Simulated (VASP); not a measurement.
# BN in VASP: single point with PBE

Aim: the single point of BN with PBE.

All numbers are computed with VASP 6.6.1; they aren't measurements. Logs are shortened: lines on timing, memory, paths and dates and some standing lists are left out, and cuts for length are marked.

## Step 1: The cell of the first run

The cell holds a slab with vacuum, 28 atoms: a = 2.554 Å, b = 4.223 Å, c = 28.009 Å, α = 90.00°, β = 90.00°, γ = 90.00°.

## Step 2: Single point, PBE

File INCAR:

```
ALGO = Normal
DIPOL = 0.5 0.5 0.500
EDIFF = 1E-6
ENCUT = 520
GGA = PE
GGA_COMPAT = False
IDIPOL = 3
ISIF = 2
ISMEAR = 0
LASPH = True
LCHARG = False
LDIPOL = True
LREAL = False
LWAVE = False
NBANDS = 76
NELM = 120
NELMDL = -8
PREC = Accurate
SIGMA = 0.03
```

File KPOINTS:

```
k-points
0
Gamma
  7 4 1
```

File POSCAR:

```
BN
1.0
    2.5541937079      0.0000000000      0.0000000000
    0.0000000000      4.2234699107      0.0000000000
    0.0000000000      0.0000000000     28.0093502526
B N
14 14
Direct
    0.5000000000     -0.0307547871      0.2581132106
    1.0000000000      0.5054135768      0.2722834852
    1.0000000000     -0.0060381818      0.3298557273
    0.5000000000      0.5011449936      0.3548611888
    0.5000000000     -0.0020053607      0.4079491796
    1.0000000000      0.4992114073      0.4342118887
    1.0000000000     -0.0012450542      0.4868053886
    0.5000000000      0.4987548559      0.5131961402
    0.5000000000     -0.0007883734      0.5657896318
    1.0000000000      0.4979946737      0.5920523697
    1.0000000000      0.0011451816      0.6451403331
    0.5000000000      0.4939619694      0.6701458377
    0.5000000000      0.0054138735      0.7277180322
    1.0000000000      0.4692454223      0.7418883518
    0.5000000000      0.6418154274      0.2519969681
    1.0000000000      0.1311621145      0.2729223243
    1.0000000000      0.6247472598      0.3293387932
    0.5000000000      0.1249335395      0.3547034135
    0.5000000000      0.6241217257      0.4080709570
    1.0000000000      0.1243057928      0.4340386359
    1.0000000000      0.6241864605      0.4869541380
    0.5000000000      0.1241867359      0.5130473797
    0.5000000000      0.6243057474      0.5659629020
    1.0000000000      0.1241219695      0.5919305847
    1.0000000000      0.6249336296      0.6452981223
    0.5000000000      0.1247473448      0.6706627495
    0.5000000000      0.6311623186      0.7270792204
    1.0000000000      0.1418157372      0.7480045872
```

Potentials or basis: VASP PAW PBE potentials, release 64 (B, N).

Command:

```sh
> cat potpaw_PBE.64/B/POTCAR potpaw_PBE.64/N/POTCAR > POTCAR
> mpirun -np 1 vasp_std > vasp.out
```

OUTCAR:

```text
EDIFF = 1E-6
   ENCUT = 520
   GGA = PE
   ISIF = 2
   ISMEAR = 0
   LASPH = True
   LREAL = False
   NELM = 120
   NELMDL = -8
   PREC = Accurate

 ion  position               nearest neighbor table
   1  0.500  0.969  0.258-  15 1.39  16 1.51  16 1.51
   2  0.000  0.505  0.272-  15 1.51  15 1.51  16 1.58  17 1.68
   3  0.000  0.994  0.330-  18 1.56  18 1.56  17 1.56  16 1.70
   4  0.500  0.501  0.355-  17 1.55  17 1.55  19 1.58  18 1.59
   5  0.500  0.998  0.408-  20 1.57  20 1.57  19 1.58  18 1.58
   6  0.000  0.499  0.434-  19 1.56  19 1.56  21 1.57  20 1.58
   7  0.000  0.999  0.487-  22 1.57  22 1.57  20 1.57  21 1.58
   8  0.500  0.499  0.513-  21 1.57  21 1.57  23 1.57  22 1.58
   9  0.500  0.999  0.566-  24 1.56  24 1.56  22 1.57  23 1.58
  10  0.000  0.498  0.592-  23 1.57  23 1.57  24 1.58  25 1.58
  11  0.000  0.001  0.645-  26 1.55  26 1.55  24 1.58  25 1.59
  12  0.500  0.494  0.670-  25 1.56  25 1.56  26 1.56  27 1.70
  13  0.500  0.005  0.728-  28 1.51  28 1.51  27 1.58  26 1.68
  14  0.000  0.469  0.742-  28 1.39  27 1.51  27 1.51
  15  0.500  0.642  0.252-   1 1.39   2 1.51   2 1.51
  16  0.000  0.131  0.273-   1 1.51   1 1.51   2 1.58   3 1.70
  17  0.000  0.625  0.329-   4 1.55   4 1.55   3 1.56   2 1.68
  18  0.500  0.125  0.355-   3 1.56   3 1.56   5 1.58   4 1.59
  19  0.500  0.624  0.408-   6 1.56   6 1.56   4 1.58   5 1.58
  20  0.000  0.124  0.434-   5 1.57   5 1.57   7 1.57   6 1.58
  21  0.000  0.624  0.487-   8 1.57   8 1.57   6 1.57   7 1.58
  22  0.500  0.124  0.513-   7 1.57   7 1.57   9 1.57   8 1.58
  23  0.500  0.624  0.566-  10 1.57  10 1.57   8 1.57   9 1.58
  24  0.000  0.124  0.592-   9 1.56   9 1.56  11 1.58  10 1.58
  25  0.000  0.625  0.645-  12 1.56  12 1.56  10 1.58  11 1.59
  26  0.500  0.125  0.671-  11 1.55  11 1.55  12 1.56  13 1.68
  27  0.500  0.631  0.727-  14 1.51  14 1.51  13 1.58  12 1.70
  28  0.000  0.142  0.748-  14 1.39  13 1.51  13 1.51

  LATTYP: Found a simple orthorhombic cell.
 ALAT       =     2.5541937079
 B/A-ratio  =     1.6535433071
 C/A-ratio  =    10.9660242941

  Lattice vectors:

 A1 = (   2.5541937079,   0.0000000000,   0.0000000000)
 A2 = (   0.0000000000,   4.2234699107,   0.0000000000)
 A3 = (   0.0000000000,   0.0000000000,  28.0093502526)

Analysis of symmetry for initial positions (statically):
=====================================================================
 Subroutine PRICEL returns:
 Original cell was already a primitive cell.

 Routine SETGRP: Setting up the symmetry group for a
 simple orthorhombic supercell.

 Subroutine GETGRP returns: Found  4 space group operations
 (whereof  2 operations were pure point group operations)
 out of a pool of  8 trial point group operations.

The static configuration has the point symmetry C_1h.
 The point group associated with its full space group is C_2v.

Analysis of symmetry for dynamics (positions and initial velocities):
=====================================================================
 Subroutine PRICEL returns:
 Original cell was already a primitive cell.

 Routine SETGRP: Setting up the symmetry group for a
 simple orthorhombic supercell.

 Subroutine GETGRP returns: Found  4 space group operations
 (whereof  2 operations were pure point group operations)
 out of a pool of  8 trial point group operations.

The dynamic configuration has the point symmetry C_1h.
 The point group associated with its full space group is C_2v.

 Subroutine INISYM returns: Found  4 space group operations
 (whereof  2 operations are pure point group operations),
 and found     1 'primitive' translations

----------------------------------------------------------------------------------------

                                     Primitive cell

  volume of cell :     302.1526

  direct lattice vectors                    reciprocal lattice vectors
     2.554193708  0.000000000  0.000000000     0.391512984  0.000000000  0.000000000
     0.000000000  4.223469911  0.000000000     0.000000000  0.236772138  0.000000000
     0.000000000  0.000000000 28.009350253     0.000000000  0.000000000  0.035702363

  length of vectors
     2.554193708  4.223469911 28.009350253     0.391512984  0.236772138  0.035702363

  position of ions in fractional coordinates (direct lattice)
     0.500000000  0.969245213  0.258113211
     0.000000000  0.505413577  0.272283485
     0.000000000  0.993961818  0.329855727
     0.500000000  0.501144994  0.354861189
     0.500000000  0.997994639  0.407949180
     0.000000000  0.499211407  0.434211889
[... 20 lines left out ...]
     0.500000000  0.631162319  0.727079220
     0.000000000  0.141815737  0.748004587

  ion indices of the primitive-cell ions
   primitive index   ion index
                 1           1
                 2           2
                 3           3
                 4           4
                 5           5
                 6           6
[... 20 lines left out ...]
                27          27
                28          28

----------------------------------------------------------------------------------------

 KPOINTS: k-points

Automatic generation of k-mesh.
 Grid dimensions read from file:
 generate k-points for:    7    4    1

 Generating k-lattice:

  Cartesian coordinates                     Fractional coordinates (reciprocal lattice)
     0.055930426  0.000000000  0.000000000     0.142857143  0.000000000  0.000000000
     0.000000000  0.059193034  0.000000000     0.000000000  0.250000000  0.000000000
     0.000000000  0.000000000  0.035702363     0.000000000  0.000000000  1.000000000

  Length of vectors
     0.055930426  0.059193034  0.035702363

  Shift w.r.t. Gamma in fractional coordinates (k-lattice)
     0.000000000  0.000000000  0.000000000

 Subroutine IBZKPT returns following result:
 ===========================================

 Found     12 irreducible k-points:

 Following reciprocal coordinates:
            Coordinates               Weight
  0.000000  0.000000  0.000000      1.000000
  0.142857  0.000000  0.000000      2.000000
  0.285714  0.000000  0.000000      2.000000
  0.428571  0.000000  0.000000      2.000000
  0.000000  0.250000  0.000000      2.000000
  0.142857  0.250000  0.000000      4.000000
  0.285714  0.250000  0.000000      4.000000
  0.428571  0.250000  0.000000      4.000000
  0.000000  0.500000  0.000000      1.000000
  0.142857  0.500000  0.000000      2.000000
  0.285714  0.500000  0.000000      2.000000
  0.428571  0.500000  0.000000      2.000000
   k-points           NKPTS =     12   k-points in BZ     NKDIM =     12   number of bands    NBANDS=     76
   number of dos      NEDOS =    301   number of ions     NIONS =     28
   total plane-waves  NPLWV = 134400
   dimension x,y,z NGX =    20 NGY =   32 NGZ =  210
   dimension x,y,z NGXF=    40 NGYF=   64 NGZF=  420
   ions per type =              14  14
   NGX,Y,Z   is equivalent  to a cutoff of  13.02, 12.60, 12.46 a.u.
   NGXF,Y,Z  is equivalent  to a cutoff of  26.03, 25.19, 24.93 a.u.
 SYSTEM =  unknown system
   PREC   = accura    normal or accurate (medium, high low for compatibility)
   ISTART =      0    job   : 0-new  1-cont  2-samecut
   ICHARG =      2    charge: 1-file 2-atom 10-const
   ISPIN  =      1    spin polarized calculation?
   LNONCOLLINEAR =      F non collinear calculations
   LSORBIT =      F    spin-orbit coupling
   LASPH  =      T    aspherical Exc in radial PAW
   ENCUT  =  520.0 eV  38.22 Ry    6.18 a.u.   4.75  7.85 52.08*2*pi/ulx,y,z
   NELM   =    120;   NELMIN=  2; NELMDL= -8     # of ELM steps
   EDIFF  = 0.1E-05   stopping-criterion for ELM
   LREAL  =      F    real-space projection
   EDIFFG = 0.1E-04   stopping-criterion for IOM
   NSW    =      0    number of steps for IOM
   IBRION =     -1    ionic relax: 0-MD 1-quasi-New 2-CG
   NFREE  =      0    steps in history (QN), initial steepest desc. (CG)
   ISIF   =      2    stress and relaxation
   ISYM   =      2    0-nonsym 1-usesym 2-fastsym
   POTIM  = 0.5000    time-step for ionic-motion
   TEBEG  =    0.0;   TEEND  =   0.0 temperature during run
   PSTRESS=    0.0 pullay stress
   NELECT =     112.0000    total number of electrons
   NUPDOWN=      -1.0000    fix difference up-down
   EMIN   =  10.00;   EMAX   =-10.00  energy-range for DOS
   EFERMI =   0.00;   METHOD = LEGACY
   ISMEAR =     0;   SIGMA  =   0.03  broadening in eV -4-tet -1-fermi 0-gaus
   EFERMI_NEDOS =   21; number of points for ismear=-14 and -15
   IALGO  =     38    algorithm
   IMIX   =      4    mixing-type and parameters
     AMIX     =   0.40;   BMIX     =  1.00
     AMIX_MAG =   1.60;   BMIX_MAG =  1.00
  volume/ion in A,a.u.               =      10.79        72.82
  Fermi-wavevector in a.u.,A,eV,Ry     =   1.175995  2.222308 18.816366  1.382964
  Thomas-Fermi vector in A             =   2.312366
   LORBIT       =      0    0 simple, 1 ext, 2 COOP (PROOUT), +10 PAW based schemes
   GGA     = PE    functional components
   LHFCALC =     F    Hartree Fock is set to
   AEXX    =    0.0000 exact exchange contribution
   IVDW    =     0    specifies the selected vdW correction
   LEPSILON=     F    determine dielectric tensor
   LRPA    =     F    only Hartree local field effects (RPA)
 non-spin polarized calculation
 Gauss-broadening in eV      SIGMA  =   0.03
  energy-cutoff  :      520.00
  volume of cell :      302.15
 maximum number of plane-waves:      8196
 NGX is ok and might be reduce to    20
   NGX =  9   NGY = 15   NGZ =105

 dipolmoment           0.000000      0.000000     -0.000000 electrons x Angstroem

 number of electron     112.0000001 magnetization

 dipolmoment           0.000000      0.000000      0.000040 electrons x Angstroem

 Free energy of the ion-electron system (eV)
  ---------------------------------------------------
  ext. energy  EPLUGINS =         0.00000000
  ---------------------------------------------------
  free energy    TOTEN  =      -241.19949829 eV

  energy without entropy =     -241.19949829  energy(sigma->0) =     -241.19949829

 E-fermi :   1.3382     XC(G=0):  -7.6203

 val. band max:        1.1177545977   @ k =   0.0000   0.0000   0.0000
 cond. band min:       5.0432563216   @ k =   0.4286   0.5000   0.0000
 fundamental gap:      3.9255017239
 Fermi energy:         1.3381740366

 k-point     1 :       0.0000    0.0000    0.0000
  band No.  band energies     occupation
      1     -18.9722      2.00000
      2     -18.6506      2.00000
      3     -18.1695      2.00000
      4     -17.5506      2.00000
      5     -16.8057      2.00000
      6     -15.9575      2.00000
[... 60 lines left out ...]
     67       9.0071      0.00000
     68       9.1849      0.00000

 k-point     2 :       0.1429    0.0000    0.0000
  band No.  band energies     occupation
      1     -18.6442      2.00000
      2     -18.3273      2.00000
      3     -17.8539      2.00000
      4     -17.2463      2.00000
      5     -16.5173      2.00000
      6     -15.6882      2.00000
[... 699 lines left out ...]
     67      10.0256      0.00000
     68      10.0256      0.00000

 k-point    12 :       0.4286    0.5000    0.0000
  band No.  band energies     occupation
      1     -15.1106      2.00000
      2     -15.1103      2.00000
      3     -14.9032      2.00000
      4     -14.9031      2.00000
      5     -14.6305      2.00000
      6     -14.6304      2.00000
[... 60 lines left out ...]
     67       9.7803      0.00000
     68       9.7806      0.00000
 [bands above 68 left out]

------------------------ aborting loop because EDIFF is reached ----------------------------------------

 vacuum level on the upper side and lower side of the slab       (xc-potential included)        -0.185        -0.185

  FORCE on cell =-STRESS in cart. coord.  units (eV):
  Direction    XX          YY          ZZ          XY          YZ          ZX
  --------------------------------------------------------------------------------------
  -------------------------------------------------------------------------------------
  Total        0.8312056      1.0966971      0.3266908      0.0000000      0.0000000      0.0000000
  in kB        4.4075043      5.8152848      1.7322924      0.0000000      0.0000000      0.0000000
  external PRESSURE =       3.9850272 kB  Pullay stress =       0.0000000 kB

 VOLUME and BASIS-vectors are now :
 -----------------------------------------------------------------------------
  energy-cutoff  :      520.00
  volume of cell :      302.15
      direct lattice vectors                 reciprocal lattice vectors
     2.554193708  0.000000000  0.000000000     0.391512984  0.000000000  0.000000000
     0.000000000  4.223469911  0.000000000     0.000000000  0.236772138  0.000000000
     0.000000000  0.000000000 28.009350253     0.000000000  0.000000000  0.035702363

 POSITION                                       TOTAL-FORCE (eV/Angst)
 -----------------------------------------------------------------------------------
      1.27710      4.09358      7.22958         0.000000      0.003841     -0.042463
      0.00000      2.13460      7.62648         0.000000     -0.018407      0.043630
      0.00000      4.19797      9.23904         0.000000     -0.005618     -0.041898
      1.27710      2.11657      9.93943         0.000000     -0.000969      0.008202
      1.27710      4.21500     11.42639         0.000000     -0.008219     -0.006065
      0.00000      2.10840     12.16199         0.000000      0.008310     -0.003251
[... 20 lines left out ...]
      1.27710      2.66570     20.36502         0.000000     -0.004246     -0.000893
      0.00000      0.59895     20.95112         0.000000      0.023609      0.030753
 -----------------------------------------------------------------------------------
    total drift:                                0.000000      0.001559      0.008342

  FREE ENERGIE OF THE ION-ELECTRON SYSTEM (eV)
  ---------------------------------------------------
  free  energy   TOTEN  =      -241.1994982928 eV

  energy  without entropy=     -241.1994982928  energy(sigma->0) =     -241.19949829

 vacuum level on the upper side and lower side of the slab         7.448         7.447
```

Run time: 13 min. Hardware: 1 thread of Oxide Virtual Turin-like, shared host; peak memory 0.43 GiB.

Results:

| Property | Result |
| --- | --- |
| Free energy | -241.1995 eV |
| Largest force | 0.047 eV/Å |
| Band gap on the k mesh | 3.93 eV (least direct gap 4.72 eV) |

Forces in eV/Å, atoms in the order of the input:
```
B    0.000  0.004 -0.042
B    0.000 -0.018  0.044
B    0.000 -0.006 -0.042
B    0.000 -0.001  0.008
B    0.000 -0.008 -0.006
B    0.000  0.008 -0.003
B    0.000 -0.004  0.002
B    0.000 -0.004 -0.002
B    0.000  0.008  0.003
B    0.000 -0.008  0.006
B    0.000 -0.001 -0.008
B    0.000 -0.006  0.042
B    0.000 -0.018 -0.044
B    0.000  0.004  0.042
N    0.000  0.024 -0.031
N    0.000 -0.004  0.001
N    0.000  0.008 -0.004
N    0.000 -0.018  0.036
N    0.000  0.021 -0.003
N    0.000 -0.007 -0.011
N    0.000  0.003  0.000
N    0.000  0.003  0.000
N    0.000 -0.007  0.011
N    0.000  0.021  0.003
N    0.000 -0.018 -0.036
N    0.000  0.008  0.004
N    0.000 -0.004 -0.001
N    0.000  0.024  0.031
```
